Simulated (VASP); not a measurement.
Lu, 1 atom in the cell. Symmetry: Im-3m, No. 229, cubic system. The conventional cell has a = 3.901 Å, b = 3.901 Å, c = 3.901 Å, α = 90.00°, β = 90.00°, γ = 90.00°. Within 4.4 Å of Lu (site symmetry m-3m) lie 14 Lu at 3.38 to 3.90 Å. This isn't the form of Lu at room conditions, which is hcp.

- Program: VASP 6.6.1
- Task: single point
- Functional: PBE
- Potentials or basis: VASP PAW PBE potentials, release 64 (Lu)
- Cutoff: 520 eV
- k mesh: 16 × 16 × 16
- Occupations: gaussian, width 0.05 eV
- Spin: no spin polarisation
- Dipole correction: no
- k mesh for the DOS: 24 × 24 × 24
- Occupations for the DOS: tetrahedron
- Further INCAR settings: ALGO = Normal; EDIFF = 1e-06

Potentials or basis: VASP PAW PBE potentials, release 64 (Lu).

Run with:

```bash
$ cat potpaw_PBE.64/Lu/POTCAR > POTCAR
$ cp INCAR.step1 INCAR
$ cp KPOINTS.step1 KPOINTS
$ mpirun -np 1 vasp_std > vasp.out
$ cp INCAR.step2 INCAR
$ cp KPOINTS.step2 KPOINTS
$ mpirun -np 1 vasp_std > vasp.out
```

Hardware: 1 thread of Intel(R) Xeon(R) Platinum 8259CL CPU @ 2.50GHz (Skylake/Cascade Lake), with other jobs on the host.

Estimate the wall time of this run.

Run time: 3.6 min on 1 thread of Intel(R) Xeon(R) Platinum 8259CL CPU @ 2.50GHz (Skylake/Cascade Lake) (shared host), peak memory 0.36 GiB. Counts: k points 413.
